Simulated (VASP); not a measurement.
The system is MgZrH4.

```
CELL_PARAMETERS angstrom
3.53515 0.00000 0.00000
0.00000 3.53515 0.00000
0.00000 0.00000 5.06261
ATOMIC_POSITIONS crystal
Mg 0.00000 0.00000 0.00000
Zr 0.50000 0.50000 0.00000
H 0.71876 0.00000 0.50000
H 0.28124 0.00000 0.50000
H 0.00000 0.28124 0.50000
H 0.00000 0.71876 0.50000
```

The cell was generated, and may not be a known phase.

```yaml
Program: VASP 6.6.1
Task: relaxation of cell and atoms
Functional: PBE
Potentials_or_basis: VASP PAW PBE potentials, release 64 (Mg, Zr_sv, H)
Cutoff: 600 eV
k_mesh: 3 × 3 × 3
Occupations: gaussian, width 0.15 eV
Spin: no spin polarisation
```

At the start: pressure 11.2 GPa; volume 10.54 Å³/atom.

Question: How do energy, volume and symmetry change on relaxing?

Answer: Over 18 steps the energy falls by 778.2 meV/atom and the volume is 8.85 Å³/atom (-16.1 %); space group P4/mmm (No. 123, to 0.1 Å) before and after.

The path:
```tsv
step	energy change (eV)	largest force (eV/Å)	pressure (GPa)	volume (Å³)
1	0.0000	0.1107	11.21	63.27
2	-0.9532	0.2610	-0.21	70.02
3	-1.2789	0.4012	-6.47	75.59
4	-1.3280	0.4581	-8.22	77.79
5	-2.2735	0.4729	-9.95	72.92
6	-3.1135	1.7470	7.94	54.11
7	-3.4995	0.1301	-9.03	65.09
8	-3.7440	0.8307	-3.71	59.56
9	-3.7392	0.6433	-5.38	60.86
10	-3.9932	0.7849	-0.73	55.44
11	-4.0834	0.8986	7.43	49.71
12	-4.2165	0.7553	8.09	48.91
13	-4.3953	0.1924	12.14	46.54
14	-4.6018	0.0785	5.04	49.70
15	-4.6582	0.0221	-2.27	54.63
16	-4.6672	0.0226	-0.73	53.36
17	-4.6673	0.0234	-0.49	53.18
18	-4.6695	0.0203	-0.28	53.07
```

Final structure:
```
Mg Zr H
1.0
     4.30228    0.00000    0.00000
     0.00000    4.30228    0.00000
     0.00000    0.00000    2.86730
Mg Zr H
1 1 4
Direct
  0.00000 0.00000 0.00000
  0.50000 0.50000 0.00000
  0.64195 0.00000 0.50000
  0.35805 0.00000 0.50000
  0.00000 0.35805 0.50000
  0.00000 0.64195 0.50000
```

Caveat: the k points lie up to 0.73 Å⁻¹ apart in the final cell, too coarse for converged energies and pressures of a metal; the volume moved by over 15 % at a fixed basis, so the end points are rough.

The PBE cell relaxation behind this (6 atoms in its input) took 69 s of wall time on one MPI rank of Intel Xeon 8481C. The command was `mpirun -np 1 vasp_std > vasp.out`. The host was shared with other jobs.
